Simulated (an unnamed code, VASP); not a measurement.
# SiO2: VASP beside the unnamed code

The input INCAR:

```
  PREC = Accurate
  ENCUT = 520
  EDIFF = 1E-8
  ISMEAR = -1
  SIGMA = 0.02
  LREAL = F
  LASPH = T
  NELM = 120
  ALGO = Normal
  ISIF = 2
  LWAVE = F
  LCHARG = F
  GGA = PE
  IVDW = 13
  LEFG = T
  NBANDS = 53
  GGA_COMPAT = F
```

Contents of KPOINTS:

```
Automatic mesh
0
Gamma
  4 4 4
```

The input POSCAR:

```
SiO2
1.0
   -3.5968395950      3.5968395950      6.0635862200
    3.5968395950     -3.5968395950      6.0635862200
    3.5968395950      3.5968395950     -6.0635862200
Si O
5 10
Direct
    0.0000000000      0.0000000000      0.0000000000
    0.7877773200      0.9937702400      0.2059929200
    0.0062297600      0.2122226800      0.7940070800
    0.4182156000      0.2122226800      0.2059929200
    0.7877773200      0.5817844000      0.7940070800
    0.2606117700      0.0790927400      0.1815190300
    0.9209072600      0.1024262900      0.1815190300
    0.9209072600      0.7393882300      0.8184809700
    0.8975737100      0.0790927400      0.8184809700
    0.7337134900      0.7337134900      0.0000000000
    0.2662865100      0.2662865100      0.0000000000
    0.5667715000      0.0667715000      0.1335430000
    0.9332285000      0.0667715000      0.5000000000
    0.5667715000      0.4332285000      0.5000000000
    0.9332285000      0.4332285000      0.8664570000
```

Input for the unnamed code:

```yaml
crystal:
  lattice:
    - [-3.596839595, 3.596839595, 6.06358622]
    - [3.596839595, -3.596839595, 6.06358622]
    - [3.596839595, 3.596839595, -6.06358622]
  atoms:
    - { symbol: Si, position: [0.0, 0.0, 0.0] }
    - { symbol: Si, position: [0.78777732, 0.99377024, 0.20599292] }
    - { symbol: Si, position: [0.00622976, 0.21222268, 0.79400708] }
    - { symbol: Si, position: [0.4182156, 0.21222268, 0.20599292] }
    - { symbol: Si, position: [0.78777732, 0.5817844, 0.79400708] }
    - { symbol: O, position: [0.26061177, 0.07909274, 0.18151903] }
    - { symbol: O, position: [0.92090726, 0.10242629, 0.18151903] }
    - { symbol: O, position: [0.92090726, 0.73938823, 0.81848097] }
    - { symbol: O, position: [0.89757371, 0.07909274, 0.81848097] }
    - { symbol: O, position: [0.73371349, 0.73371349, 0.0] }
    - { symbol: O, position: [0.26628651, 0.26628651, 0.0] }
    - { symbol: O, position: [0.5667715, 0.0667715, 0.133543] }
    - { symbol: O, position: [0.9332285, 0.0667715, 0.5] }
    - { symbol: O, position: [0.5667715, 0.4332285, 0.5] }
    - { symbol: O, position: [0.9332285, 0.4332285, 0.866457] }
kpoints:
  mp_grid: { grid: [4, 4, 4] }
scf:
  occupations: { method: fermi_dirac, width: 0.02 }
hamiltonian:
  xc: pbe
  pseudopotentials: { kind: paw, frozen_core: stored }
  dispersion: d4
output:
  forces: true
  stress: true
  populations: true
  efg: { quadrupole_moments_barn: { O: -0.02558 } }
```

Alike in both runs: task electric field gradients; functional PBE; dispersion D4; k mesh 4 × 4 × 4; occupations fermi-dirac, width 0.02 eV; no spin polarisation.

|  | VASP | unnamed code |
| --- | --- | --- |
| version | VASP 6.6.1 | unnamed code |
| potentials or method | VASP PAW PBE potentials, release 64 (Si, O) | plane-wave PAW, scalar-relativistic |
| plane-wave cutoff (eV) | 520 | 420 |
| valence electrons in the cell | 80 | 80 |

VASP gave:

| Quantity | Value |
| --- | --- |
| gap on the k mesh at the Fermi level (eV) | 5.77 |
| pressure (GPa) | 2.4 |
| rms of the force components (eV/Å) | 0.184 |
| size of Vzz on the site where it differs most (V/Å²) | 92.1 |

Problem. Estimate the unnamed code's values.

Solution. gap on the k mesh at the Fermi level (eV): 5.76; pressure (GPa): 2.3; rms of the force components (eV/Å): 0.185; size of Vzz on the site where it differs most (V/Å²): 99.9.

Atom by atom the forces differ by 0.011 eV/Å (rms over components).

Time and hardware:

- unnamed code: 6.6 s of wall time on 1 thread of an AMD EPYC 9R45 (Zen 5), started by `dft run input.yaml --threads 1 --pin off --max-ram 3072MiB --backend cpu --events-out ev --progress --plain --runs-dir out`.

Each run was timed once on a host shared with other jobs, which can slow it. A time includes anything else that the run computed. The unnamed code was a development build.
